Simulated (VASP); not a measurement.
Here is a VASP 6.6.1 calculation.

File INCAR:

```
SYSTEM = Nb
PREC = Accurate
ENCUT = 400
EDIFF = 1E-8
ISMEAR = -1
SIGMA = 0.03
LREAL = .False.
LASPH = .True.
NELM = 120
ALGO = Normal
ISIF = 2
LWAVE = .False.
LCHARG = .False.
LEFG = .True.
NBANDS = 12
GGA_COMPAT = .False.
```

File KPOINTS:

```
Automatic mesh
0
Gamma
  13 13 13
  0 0 0
```

The input POSCAR:

```
Nb
1.0
    0.0000000000      2.0938500000      2.1150000000
    2.0938500000      0.0000000000      2.1150000000
    2.0938500000      2.0938500000      0.0000000000
Nb
1
Direct
    0.0000000000      0.0000000000      0.0000000000
```

Potentials or basis: VASP PAW LDA potentials, release 64 (Nb_sv).

Launch:

```bash
$ cat potpaw_LDA.64/Nb_sv/POTCAR > POTCAR
$ mpirun -np 1 vasp_std > vasp.out
```

(1) What does it give for the band gap on the k mesh?

(2) What does it give for the pressure?

## Answers

(1) zero (an odd number of electrons rules out a gap without spin polarisation).

(2) -8.0 GPa.

Caveat: the cell differs from its parent crystal (equal xx and yy strain of -1 %); the cell stands under tension; without QUAD_EFG the Cq values of the log hold for a quadrupole moment of 1 mb, not for the nuclei.

Timing: the VASP run behind this took 36 s (wall time) on one MPI rank of Intel Xeon 8481C. The host was shared, so the time is rough.
